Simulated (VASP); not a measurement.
# Si5H32C3 in VASP: notebook

Runs on Si5H32C3. Level: PBE+D3(BJ). Tasks: single point.

Program: VASP 6.6.1. These are calculated values, not measurements. Logs are shortened: lines on timing, memory, paths and dates and some standing lists are left out, and cuts for length are marked.

## 1. The cell of the first run

The cell holds an amorphous packing of atoms, 40 atoms: a = 8.658 Å, b = 8.658 Å, c = 8.658 Å, α = 90.00°, β = 90.00°, γ = 90.00°.

## 2. Single point, PBE+D3(BJ)

File INCAR:

```
  ALGO = Normal
  EDIFF = 1E-6
  ENCUT = 520
  GGA = PE
  GGA_COMPAT = F
  ISIF = 2
  ISMEAR = -1
  IVDW = 12
  LASPH = T
  LCHARG = F
  LREAL = Auto
  LWAVE = F
  NBANDS = 58
  NELM = 120
  PREC = Accurate
  SIGMA = 0.02
```

File KPOINTS:

```
k-points
0
Gamma
  1 1 1
```

File POSCAR:

```
Si5H32C3
1.0
    8.6579470000      0.0000000000      0.0000000000
    0.0000000000      8.6579470000      0.0000000000
    0.0000000000      0.0000000000      8.6579470000
C H Si
3 32 5
Direct
    0.4187828824     -0.0557637971     -0.0356782041
    0.8582635121      0.7775284372      0.7108844626
    0.6848043768      0.2982346739     -0.0231348148
    0.4945976223     -0.1541242976     -0.0289214060
    0.2964444111     -0.0831721423     -0.0104643745
    0.4286813029      0.0029106207     -0.1482799560
    0.4537796316      0.0069069492      0.0711600568
    0.8210260469      0.8666950722      0.7942991566
    0.9392642390      0.6954882029      0.7616470741
    0.9161640745      0.8286144510      0.6049124579
    0.7486185813      0.7247330112      0.6821825082
    0.7362484432      0.2524963482      0.0827101390
    0.6306460411      0.4105014734      0.0171980725
    0.6016553347      0.2252266040     -0.0830450914
    0.7701710348      0.3383712097     -0.1096449308
    0.5336600005      0.3259433212      0.5558823587
    0.6340764156      0.0604184803      0.6177792495
    0.5646257710      0.1474945504      0.3475419750
    0.7829569758      0.2443535402      0.4525553229
    0.9331773456      0.7503857439      0.0907489963
    0.8369651604      0.6643029808      0.3467565694
    0.6823211091      0.6565990760      0.1096102806
    0.9069933092      0.4755861869      0.1269700542
    0.3199026282      0.6661740942      0.2144041769
    0.4907398948      0.7721229987      0.4071403995
    0.3593346090      0.5505577708      0.4843180491
    0.5513316263      0.5204467064      0.2873429463
    0.2816603058      0.1803891846      0.2712767819
    0.0788639616      0.1017908749      0.1056370523
    0.1523340348     -0.0648075115      0.3260934723
    0.0201548935      0.1811168398      0.3659990065
    0.1423778639      0.4760712903      0.7688889756
    0.1890863966      0.3974845307      1.0481353143
    0.3541139718      0.3090109006      0.8283718993
    0.3539522707      0.5827247499      0.8988967015
    0.6264418112      0.1895021995      0.4980972972
    0.8370460110      0.6341803663      0.1745910434
    0.4271335918      0.6199506650      0.3447584052
    0.1338308031      0.1044242937      0.2638616291
    0.2613321611      0.4404046363      0.8898067868
```

Potentials or basis: VASP PAW PBE potentials, release 64 (C, H, Si).

Started as:

```bash
> cat potpaw_PBE.64/C/POTCAR potpaw_PBE.64/H/POTCAR potpaw_PBE.64/Si/POTCAR > POTCAR
> mpirun -np 1 vasp_gam > vasp.out
```

OUTCAR:

```text
EDIFF = 1E-6
   ENCUT = 520
   GGA = PE
   ISIF = 2
   ISMEAR = -1
   IVDW = 12
   LASPH = T
   LREAL = Auto
   NELM = 120
   PREC = Accurate
 IVDW          = 12

 ion  position               nearest neighbor table
   1  0.419  0.944  0.964-   4 1.08   6 1.10   5 1.11   7 1.11
   2  0.858  0.778  0.711-  11 1.08   9 1.09   8 1.11  10 1.14
   3  0.685  0.298  0.977-  14 1.09  12 1.09  15 1.11  13 1.13
   4  0.495  0.846  0.971-   1 1.08
   5  0.296  0.917  0.990-   1 1.11
   6  0.429  0.003  0.852-   1 1.10
   7  0.454  0.007  0.071-   1 1.11
   8  0.821  0.867  0.794-   2 1.11
   9  0.939  0.695  0.762-   2 1.09
[... 24 lines left out ...]
  34  0.354  0.309  0.828-  40 1.49
  35  0.354  0.583  0.899-  40 1.47
  36  0.626  0.190  0.498-  18 1.46  19 1.49  16 1.51  17 1.53
  37  0.837  0.634  0.175-  22 1.47  20 1.49  21 1.51  23 1.56
  38  0.427  0.620  0.345-  27 1.46  26 1.47  24 1.52  25 1.53
  39  0.134  0.104  0.264-  28 1.44  29 1.45  31 1.48  30 1.57
  40  0.261  0.440  0.890-  35 1.47  34 1.49  32 1.50  33 1.55

  LATTYP: Found a simple cubic cell.
 ALAT       =     8.6579470000

  Lattice vectors:

 A1 = (   8.6579470000,   0.0000000000,   0.0000000000)
 A2 = (   0.0000000000,   8.6579470000,   0.0000000000)
 A3 = (   0.0000000000,   0.0000000000,   8.6579470000)

Analysis of symmetry for initial positions (statically):
=====================================================================
 Subroutine PRICEL returns:
 Original cell was already a primitive cell.

 Routine SETGRP: Setting up the symmetry group for a
 simple cubic supercell.

 Subroutine GETGRP returns: Found  1 space group operations
 (whereof  1 operations were pure point group operations)
 out of a pool of 48 trial point group operations.

The static configuration has the point symmetry C_1 .

Analysis of symmetry for dynamics (positions and initial velocities):
=====================================================================
 Subroutine PRICEL returns:
 Original cell was already a primitive cell.

 Routine SETGRP: Setting up the symmetry group for a
 simple cubic supercell.

 Subroutine GETGRP returns: Found  1 space group operations
 (whereof  1 operations were pure point group operations)
 out of a pool of 48 trial point group operations.

The dynamic configuration has the point symmetry C_1 .

 Subroutine INISYM returns: Found  1 space group operations
 (whereof  1 operations are pure point group operations),
 and found     1 'primitive' translations

----------------------------------------------------------------------------------------

                                     Primitive cell

  volume of cell :     649.0001

  direct lattice vectors                    reciprocal lattice vectors
     8.657947000  0.000000000  0.000000000     0.115500823  0.000000000  0.000000000
     0.000000000  8.657947000  0.000000000     0.000000000  0.115500823  0.000000000
     0.000000000  0.000000000  8.657947000     0.000000000  0.000000000  0.115500823

  length of vectors
     8.657947000  8.657947000  8.657947000     0.115500823  0.115500823  0.115500823

  position of ions in fractional coordinates (direct lattice)
     0.418782882  0.944236203  0.964321796
     0.858263512  0.777528437  0.710884463
     0.684804377  0.298234674  0.976865185
     0.494597622  0.845875702  0.971078594
     0.296444411  0.916827858  0.989535625
     0.428681303  0.002910621  0.851720044
[... 32 lines left out ...]
     0.133830803  0.104424294  0.263861629
     0.261332161  0.440404636  0.889806787

  ion indices of the primitive-cell ions
   primitive index   ion index
                 1           1
                 2           2
                 3           3
                 4           4
                 5           5
                 6           6
[... 32 lines left out ...]
                39          39
                40          40

----------------------------------------------------------------------------------------

 KPOINTS: k-points

Automatic generation of k-mesh.
 Grid dimensions read from file:
 generate k-points for:    1    1    1

 Generating k-lattice:

  Cartesian coordinates                     Fractional coordinates (reciprocal lattice)
     0.115500823  0.000000000  0.000000000     1.000000000  0.000000000  0.000000000
     0.000000000  0.115500823  0.000000000     0.000000000  1.000000000  0.000000000
     0.000000000  0.000000000  0.115500823     0.000000000  0.000000000  1.000000000

  Length of vectors
     0.115500823  0.115500823  0.115500823

  Shift w.r.t. Gamma in fractional coordinates (k-lattice)
     0.000000000  0.000000000  0.000000000

 Subroutine IBZKPT returns following result:
 ===========================================

 Found      1 irreducible k-points:

 Following reciprocal coordinates:
            Coordinates               Weight
  0.000000  0.000000  0.000000      1.000000
   k-points           NKPTS =      1   k-points in BZ     NKDIM =      1   number of bands    NBANDS=     58
   number of dos      NEDOS =    301   number of ions     NIONS =     40
   total plane-waves  NPLWV = 262144
   dimension x,y,z NGX =    64 NGY =   64 NGZ =   64
   dimension x,y,z NGXF=   128 NGYF=  128 NGZF=  128
   ions per type =               3  32   5
   NGX,Y,Z   is equivalent  to a cutoff of  12.29, 12.29, 12.29 a.u.
   NGXF,Y,Z  is equivalent  to a cutoff of  24.58, 24.58, 24.58 a.u.
 SYSTEM =  unknown system
   PREC   = accura    normal or accurate (medium, high low for compatibility)
   ISTART =      0    job   : 0-new  1-cont  2-samecut
   ICHARG =      2    charge: 1-file 2-atom 10-const
   ISPIN  =      1    spin polarized calculation?
   LNONCOLLINEAR =      F non collinear calculations
   LSORBIT =      F    spin-orbit coupling
   LASPH  =      T    aspherical Exc in radial PAW
   ENCUT  =  520.0 eV  38.22 Ry    6.18 a.u.  16.10 16.10 16.10*2*pi/ulx,y,z
   NELM   =    120;   NELMIN=  2; NELMDL= -5     # of ELM steps
   EDIFF  = 0.1E-05   stopping-criterion for ELM
   LREAL  =      T    real-space projection
   EDIFFG = 0.1E-04   stopping-criterion for IOM
   NSW    =      0    number of steps for IOM
   IBRION =     -1    ionic relax: 0-MD 1-quasi-New 2-CG
   NFREE  =      0    steps in history (QN), initial steepest desc. (CG)
   ISIF   =      2    stress and relaxation
   ISYM   =      2    0-nonsym 1-usesym 2-fastsym
   POTIM  = 0.5000    time-step for ionic-motion
   TEBEG  =    0.0;   TEEND  =   0.0 temperature during run
   PSTRESS=    0.0 pullay stress
   NELECT =      64.0000    total number of electrons
   NUPDOWN=      -1.0000    fix difference up-down
   EMIN   =  10.00;   EMAX   =-10.00  energy-range for DOS
   EFERMI =   0.00;   METHOD = LEGACY
   ISMEAR =    -1;   SIGMA  =   0.02  broadening in eV -4-tet -1-fermi 0-gaus
   EFERMI_NEDOS =   21; number of points for ismear=-14 and -15
   IALGO  =     38    algorithm
   IMIX   =      4    mixing-type and parameters
     AMIX     =   0.40;   BMIX     =  1.00
     AMIX_MAG =   1.60;   BMIX_MAG =  1.00
  volume/ion in A,a.u.               =      16.23       109.49
  Fermi-wavevector in a.u.,A,eV,Ry     =   0.756345  1.429285  7.783317  0.572058
  Thomas-Fermi vector in A             =   1.854445
   LORBIT       =      0    0 simple, 1 ext, 2 COOP (PROOUT), +10 PAW based schemes
   GGA     = PE    functional components
   LHFCALC =     F    Hartree Fock is set to
   AEXX    =    0.0000 exact exchange contribution
   IVDW    =    12    specifies the selected vdW correction
   LEPSILON=     F    determine dielectric tensor
   LRPA    =     F    only Hartree local field effects (RPA)
 non-spin polarized calculation
  energy-cutoff  :      520.00
  volume of cell :      649.00
 maximum number of plane-waves:      8731
   NGX = 33   NGY = 33   NGZ = 33

 number of electron      63.9999995 magnetization

 Free energy of the ion-electron system (eV)
  ---------------------------------------------------
  ext. energy  EPLUGINS =         0.00000000
  ---------------------------------------------------
  free energy    TOTEN  =      -165.80486731 eV

  energy without entropy =     -165.80486731  energy(sigma->0) =     -165.80486731

 E-fermi :  -4.6167     XC(G=0):  -5.4643

 val. band max:       -5.1130683835   @ k =   0.0000   0.0000   0.0000
 cond. band min:       1.2543477293   @ k =   0.0000   0.0000   0.0000
 fundamental gap:      6.3674161128
 Fermi energy:        -4.6166611036

 k-point     1 :       0.0000    0.0000    0.0000
  band No.  band energies     occupation
      1     -14.4398      2.00000
      2     -14.2975      2.00000
      3     -14.2757      2.00000
      4     -11.1039      2.00000
      5     -10.8425      2.00000
      6     -10.7297      2.00000
[... 36 lines left out ...]
     43       2.9258      0.00000
     44       3.0087      0.00000
 [bands above 44 left out]

------------------------ aborting loop because EDIFF is reached ----------------------------------------

 Edisp (eV)   -1.37763

 E8    (eV) :    -0.3639

  FORCE on cell =-STRESS in cart. coord.  units (eV):
  Direction    XX          YY          ZZ          XY          YZ          ZX
  --------------------------------------------------------------------------------------
  -------------------------------------------------------------------------------------
  Total       2.35001    -2.57965    -5.67226     2.99459     1.77216     2.35216
  in kB       5.80144    -6.36835   -14.00302     7.39271     4.37491     5.80674
  external pressure =       -4.86 kB  Pullay stress =        0.00 kB

 VOLUME and BASIS-vectors are now :
 -----------------------------------------------------------------------------
  energy-cutoff  :      520.00
  volume of cell :      649.00
      direct lattice vectors                 reciprocal lattice vectors
     8.657947000  0.000000000  0.000000000     0.115500823  0.000000000  0.000000000
     0.000000000  8.657947000  0.000000000     0.000000000  0.115500823  0.000000000
     0.000000000  0.000000000  8.657947000     0.000000000  0.000000000  0.115500823

 POSITION                                       TOTAL-FORCE (eV/Angst)
 -----------------------------------------------------------------------------------
      3.62580      8.17515      8.34905        -0.509152      0.440382      1.109328
      7.43080      6.73180      6.15480         0.309069      0.958584     -0.551671
      5.92900      2.58210      8.45765        -0.143506      1.921564     -0.035833
      4.28220      7.32355      8.40755         0.023742     -0.882240     -0.390600
      2.56660      7.93785      8.56735         0.317029     -0.386522     -0.420012
      3.71150      0.02520      7.37415         0.139301      0.172217      0.542357
[... 32 lines left out ...]
      1.15870      0.90410      2.28450        -0.358249     -1.576398      1.003878
      2.26260      3.81300      7.70390        -0.604642     -0.325643      0.201609
 -----------------------------------------------------------------------------------
    total drift:                                0.001110      0.008467      0.006799

  FREE ENERGIE OF THE ION-ELECTRON SYSTEM (eV)
  ---------------------------------------------------
  free  energy   TOTEN  =      -167.1825001283 eV

  energy  without entropy=     -167.1825001283  energy(sigma->0) =     -167.18250013
```

Wall time 44 s (1 thread of Intel Xeon 6975P-C (Granite Rapids), shared host); peak memory 0.51 GiB.

Results:

```yaml
Free_energy: -167.1825 eV
Pressure: -0.5 GPa
Largest_force: 1.927 eV/Å
Band_gap_on_the_k_mesh: 6.37 eV
Dispersion_energy_per_atom: -0.034 eV
```

Forces on the atoms (eV/Å):
```
C   -0.509  0.440  1.109
C    0.309  0.959 -0.552
C   -0.144  1.922 -0.036
H    0.024 -0.882 -0.391
H    0.317 -0.387 -0.420
H    0.139  0.172  0.542
H    0.046  0.600 -0.847
H    0.668  0.053 -0.118
H   -0.082 -0.123  0.227
H   -0.710 -0.260  0.937
H   -0.190 -0.604 -0.499
H    0.171 -0.494 -0.315
H   -0.035 -0.978 -0.465
H   -0.128 -0.195  0.341
H    0.126 -0.389  0.401
H    0.208 -0.392  0.037
H   -0.077  0.393 -0.495
H   -0.509 -0.508 -0.424
H    0.143  0.048  0.360
H    0.138  0.078  0.198
H    0.035 -0.192 -0.418
H   -0.364 -0.052 -0.121
H   -0.489  0.810  0.512
H    0.090 -0.346  0.385
H    0.053 -0.424 -0.322
H   -0.494 -0.306  0.047
H    0.162 -0.314 -0.069
H    0.803  0.455  0.043
H   -0.284 -0.035 -0.674
H   -0.077  0.971 -0.434
H   -0.083  0.160  0.039
H   -0.135 -0.128  0.241
H    0.363  0.270 -0.865
H    0.007  0.027  0.121
H    0.299  0.166  0.206
Si   0.221  0.442  0.604
Si   1.000 -0.351 -0.245
Si  -0.050  1.298  0.149
Si  -0.358 -1.576  1.004
Si  -0.605 -0.326  0.202
```

Stress tensor (GPa, compression positive):
```
 0.58  0.74  0.58
 0.74 -0.64  0.44
 0.58  0.44 -1.40
```

Caveat: the k points lie up to 0.73 Å⁻¹ apart.

## 3. Single point, PBE+D3(BJ)

This run uses another cell than the first one, of 16.06 Å³/atom, 0.990 times its volume.

File INCAR:

```
  PREC = Accurate
  ENCUT = 520
  EDIFF = 1E-6
  ISMEAR = -1
  SIGMA = 0.02
  LREAL = Auto
  LASPH = True
  NELM = 120
  ALGO = Normal
  ISIF = 2
  LWAVE = False
  LCHARG = False
  GGA = PE
  IVDW = 12
  NBANDS = 58
  GGA_COMPAT = False
```

File KPOINTS:

```
regular mesh
0
Gamma
  1 1 1
```

File POSCAR:

```
Si5H32C3
1.0
    8.6282880000      0.0000000000      0.0000000000
    0.0000000000      8.6282880000      0.0000000000
    0.0000000000      0.0000000000      8.6282880000
C H Si
3 32 5
Direct
    0.4131874133     -0.0576128196     -0.0671859817
    0.8375357893      0.7698630366      0.7100133885
    0.7122618067      0.3108612044     -0.0344216605
    0.4519320635     -0.1705436814     -0.0310722127
    0.2831963884     -0.0386055727     -0.0566508675
    0.4524072446     -0.0404715281     -0.1883108213
    0.4613429686      0.0212440753      0.0121460943
    0.8804527619      0.8382311763      0.8050728024
    0.8654787601      0.6503259975      0.7245237989
    0.8782275232      0.8212173724      0.5982299154
    0.7063741961      0.7734790494      0.7209309657
    0.7082633310      0.2522053042      0.0752061127
    0.6509750254      0.4276630544     -0.0283602031
    0.6445311051      0.2596575358     -0.1289595340
    0.8287391427      0.3330440523     -0.0754610880
    0.5377660087      0.3121013114      0.5776812271
    0.6246314448      0.0378174674      0.6086375420
    0.5417413049      0.1389846978      0.3595151205
    0.7808501524      0.2423655770      0.4972944807
    0.9835786659      0.7560827826      0.1256796250
    0.8347658307      0.6219426148      0.3275620842
    0.6968242136      0.7039519311      0.1170104660
    0.9028674054      0.4992415645      0.0932282279
    0.3482266702      0.6980875001      0.2277972177
    0.4950924216      0.7792855315      0.4185303040
    0.3294512191      0.5583958255      0.4824016074
    0.5611310146      0.5258053510      0.3270405438
    0.2634242158      0.2088131504      0.3170037903
    0.1483376540      0.0703036338      0.0921503779
    0.1560100915     -0.0465793446      0.3607436377
   -0.0077535659      0.1746116959      0.3025049697
    0.1888555412      0.5414167909      0.7820902594
    0.1120848076      0.3788700609      1.0076506487
    0.3135616243      0.2847841889      0.8245784100
    0.3461289192      0.5417876640      0.9799626531
    0.6189872197      0.1829447510      0.5114919669
    0.8523823034      0.6456205449      0.1580498936
    0.4285670576      0.6338685032      0.3621575914
    0.1376866419      0.0928457650      0.2661014560
    0.2400244405      0.4310472715      0.8978837980
```

Potentials or basis: VASP PAW PBE potentials, release 64 (C, H, Si).

Started as:

```bash
> cat potpaw_PBE.64/C/POTCAR potpaw_PBE.64/H/POTCAR potpaw_PBE.64/Si/POTCAR > POTCAR
> mpirun -np 1 vasp_gam > vasp.out
```

It took 41 s on 1 thread of Intel Xeon 6975P-C (Granite Rapids), shared host; peak memory 0.51 GiB.

It converged, with:

| Quantity | Value |
| --- | --- |
| Free energy | -167.0152 eV |
| Pressure | 0.1 GPa |
| Largest force | 2.650 eV/Å |
| Band gap on the k mesh | 6.31 eV |
| Dispersion energy per atom | -0.034 eV |

Forces on the atoms (eV/Å):
```
C   -1.591 -0.240 -1.174
C   -1.736  0.874 -0.582
C   -1.327  1.911 -1.269
H   -0.231 -0.782  0.181
H    1.148 -0.637 -0.324
H   -0.134  0.234  0.470
H    0.944  1.318  0.747
H    0.432  0.299  0.509
H    0.655 -0.913 -0.072
H   -0.324 -0.491  0.579
H    0.989  0.207 -0.417
H   -0.076 -0.418  0.431
H    0.702 -0.866  0.426
H    0.133 -0.753  0.227
H    0.382 -0.125  0.010
H   -0.756  0.601  0.598
H   -0.129  0.379 -0.028
H    0.369  0.190  0.277
H    0.025 -0.149 -0.243
H   -0.332  0.108  0.022
H    0.242  0.018  0.214
H   -0.089  0.098 -0.546
H   -0.038 -0.468 -0.342
H   -0.487 -0.332 -0.591
H    0.357  0.350  0.583
H   -0.136  0.110 -0.158
H   -0.360  0.105 -0.139
H   -0.358 -0.510 -0.299
H   -0.074 -0.103  0.589
H   -0.005 -0.517  0.095
H   -0.409 -0.055  0.029
H   -0.672  0.150 -0.794
H    0.393  0.205 -0.396
H   -0.217  0.832  0.377
H    0.224 -0.571  0.218
Si   0.531 -0.978 -0.586
Si   0.434  0.573  0.832
Si   0.522 -0.253  0.368
Si   0.682  1.248 -0.330
Si   0.319 -0.648  0.511
```

Stress tensor (GPa, compression positive):
```
-0.35  0.02  0.59
 0.02  0.32  0.44
 0.59  0.44  0.27
```

Levels at points of the mesh, in eV from the valence-band top:
| k point | band 30 | band 31 | band 32 | band 33 | band 34 | band 35 |
| --- | --- | --- | --- | --- | --- | --- |
| (0.00, 0.00, 0.00) | -0.15 | -0.13 | 0.00 | 6.31 | 6.88 | 6.90 |

Caveat: the k points lie up to 0.73 Å⁻¹ apart.
